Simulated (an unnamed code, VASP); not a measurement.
**SnTe: VASP beside the unnamed code**

```
CELL_PARAMETERS angstrom
0.00000 3.28632 3.28632
3.28632 0.00000 3.28632
3.28632 3.28632 0.00000
ATOMIC_POSITIONS crystal
Sn 0.00287 0.99713 0.99713
Te 0.49733 0.50267 0.50267
```

Change from the starting cell: mode 1 frozen in at -0.018 Å, equal normal strain along x, y and z +0.0250.

Alike in both runs: task single point; functional PBE; k mesh 10 × 10 × 10; occupations gaussian, width 0.03 eV; no spin polarisation.

|  | VASP | unnamed code |
| --- | --- | --- |
| version | VASP 6.6.1 | unnamed code |
| potentials or method | VASP PAW PBE potentials, release 64 (Sn_d, Te) | scalar-relativistic, plane waves, PAW |
| plane-wave cutoff (eV) | 520 | 420 |
| valence electrons in the cell | 20 | 30 |

|  | VASP | unnamed code | unnamed code less VASP |
| --- | --- | --- | --- |
| gap on the k mesh at the Fermi level (eV) | 0.26 | 0.26 | 0.000 |
| least direct gap on the mesh (eV) | 0.26 | 0.26 | 0.000 |
| pressure (GPa) | -2.6 | -2.6 | +0.05 |
| rms of the force components (eV/Å) | 0.018 | 0.018 | +0.0003 |

Atom by atom the forces differ by 0.000 eV/Å (rms over components). VASP's potentials hold 20 valence electrons a cell and the unnamed code's 30, so a difference there can come from the potentials and not from the codes.

Spin-orbit coupling is off throughout.

Run times:

- unnamed code: 16 s of wall time on 1 thread of an Arm Neoverse V1, started by `dft run input.yaml --threads 1 --pin off --max-ram 2048MiB --backend cpu --events-out ev --progress --plain --runs-dir out`.

Each time is that of a single run on a shared host, so it is rough. A run may also have computed things that aren't shown. The unnamed code was a development build. These times show the scale of the cost.
